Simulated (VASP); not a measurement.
Here is a VASP 6.6.1 calculation.

The input POSCAR:

```
TaN
1.0
    2.9762900694     -0.0129209418      0.0741585831
   -1.4993348985      2.4883584253     -0.1843700940
    0.0728569417     -0.1670915586      2.7243245357
Ta N
1 1
Direct
    0.3264965707      0.6620768675      0.4996283511
    0.0068367626      0.0045897992      0.0003716489
```

INCAR.step1

```
SYSTEM = TaN
ALGO = Normal
EDIFF = 1E-4
ENCUT = 520
GGA = PE
ISMEAR = 0
KPAR = 4
LASPH = .True.
LCHARG = .False.
LREAL = .False.
LWAVE = .True.
NELM = 100
PREC = Accurate
SIGMA = 0.15
```

INCAR.step2

```
SYSTEM = TaN
ALGO = Normal
EDIFF = 1E-7
EDIFFG = -0.01
ENCUT = 520
IBRION = 2
ISIF = 2
ISMEAR = 0
ISTART = 1
KPAR = 4
LASPH = .True.
LCHARG = .False.
LMIXTAU = .True.
LREAL = .False.
LWAVE = .False.
METAGGA = R2SCAN
NELM = 100
NSW = 100
PREC = Accurate
SIGMA = 0.15
```

KPOINTS

```
k-points
0
Gamma
  12 12 12
  0 0 0
```

Potentials or basis: VASP PAW PBE potentials, release 64 (Ta_pv, N).

Launch:

```bash
$ cat potpaw_PBE.64/Ta_pv/POTCAR potpaw_PBE.64/N/POTCAR > POTCAR
$ cp INCAR.step1 INCAR
$ mpirun -np 4 vasp_std > vasp.out
$ cp INCAR.step2 INCAR
$ mpirun -np 4 vasp_std > vasp.out
```

(1) Estimate the energy gained by relaxing.

(2) Predict the band gap on the k mesh.

Answers

(1) 27.5 meV/atom.

(2) zero (bands 8 and 9 overlap by 0.56 eV).

Caveat: spin-orbit coupling is left out, which moves the levels of the heavy elements.

Cost: the r2SCAN relaxation behind this (2 atoms in its input) needed 4.8 min on 4 MPI ranks of Intel Xeon 6975P-C (Granite Rapids). The host was shared with other jobs, which can slow a run.
